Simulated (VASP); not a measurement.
Runs of VASP 6.6.1 on NbRu. The structure is that of space group Pm-3m (No. 221), or close to it. The cells are those of the table. 

| task | cell | k mesh | cutoff (eV) | smearing | gap on the mesh (eV) | pressure (GPa) | relaxed volume (Å³/atom) |
| --- | --- | --- | --- | --- | --- | --- | --- |
| relaxation of cell and atoms | relaxed from a = 3.184 Å, 2 atoms | 6 × 6 × 6 | 600 | gaussian 0.1 eV | none | -0.1 | 15.25 |
| single point | a = 3.119 Å, 2 atoms | 14 × 14 × 14 | 520 | gaussian 0.1 eV | none | 0.2 | - |
| relaxation of cell and atoms | relaxed from a = 3.119 Å, 2 atoms | 14 × 14 × 14 | 600 | fermi-dirac 0.15 eV | none | 0.0 | (a) |
| single point | a = 3.122 Å, 2 atoms | 14 × 14 × 14 | 520 | fermi-dirac 0.15 eV | none | 0.2 | - |
| relaxation of cell and atoms | relaxed from a = 3.122 Å, 2 atoms | 14 × 14 × 14 | 600 | gaussian 0.1 eV | none | 0.0 | 15.19 |
| single point | a = 3.122 Å, 2 atoms | 6 × 6 × 6 | 520 | gaussian 0.1 eV | none | 0.5 | - |

Alike in all rows: level LDA; potentials or basis VASP PAW LDA potentials, release 64 (Nb_sv, Ru_pv); no spin polarisation.

**Question.** Estimate the missing entries.

**Answer.** (a) 15.23.

A k mesh can miss the band edges, and the runs leave out spin-orbit coupling on Nb, Ru.

A gap of «none» marks levels without a gap at the run's occupations.

Wall times with 2 atoms in the input: LDA single point (3 runs), 6.6 to 28 s each; LDA cell relaxation (3 runs), 31 s to 1.8 min each. They ran on one MPI rank of Intel Xeon 6975P-C (Granite Rapids). Launch command: `mpirun -np 1 vasp_std > vasp.out`. This isn't a like-for-like benchmark. The hosts were shared, so the times are rough.
